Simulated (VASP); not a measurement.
Here is a VASP 6.6.1 calculation.

File INCAR:

```
PREC = Accurate
ENCUT = 600
EDIFF = 1E-6
ISMEAR = -1
SIGMA = 0.02
LREAL = False
LASPH = True
NELM = 120
ALGO = Normal
ISIF = 2
LWAVE = False
LCHARG = False
GGA = PE
NBANDS = 16
GGA_COMPAT = False
```

File KPOINTS:

```
Automatic mesh
0
Gamma
  12 12 6
```

Contents of POSCAR:

```
SiC
1.0
    3.0760000000      0.0000000000      0.0000000000
   -1.5380000000      2.6638941420      0.0000000000
    0.0000000000      0.0000000000      5.0480000000
Si C
2 2
Direct
    0.6666666667      0.3333333333      0.5000000000
    0.3333333333      0.6666666667      0.0000000000
    0.6666666667      0.3333333333      0.8850000000
    0.3333333333      0.6666666667      0.3850000000
```

Potentials or basis: VASP PAW PBE potentials, release 64 (Si, C).

Command:

```console
$ cat potpaw_PBE.64/Si/POTCAR potpaw_PBE.64/C/POTCAR > POTCAR
$ mpirun -np 1 vasp_std > vasp.out
```

**Question.** What does it give for the largest force?

**Answer.** 0.753 eV/Å.

**Question.** Estimate the band gap on the k mesh.

**Answer.** 2.32 eV (least direct gap 4.08 eV).

Forces on the atoms (eV/Å):
```
Si   0.000  0.000  0.753
Si   0.000  0.000  0.753
C    0.000  0.000 -0.753
C    0.000  0.000 -0.753
```

 A k mesh can miss the band edges.

Run time: a run of the PBE single point behind this (4 atoms in its input) took 38 s of wall time on one MPI rank of Intel Xeon 8481C. The host was shared with other jobs.
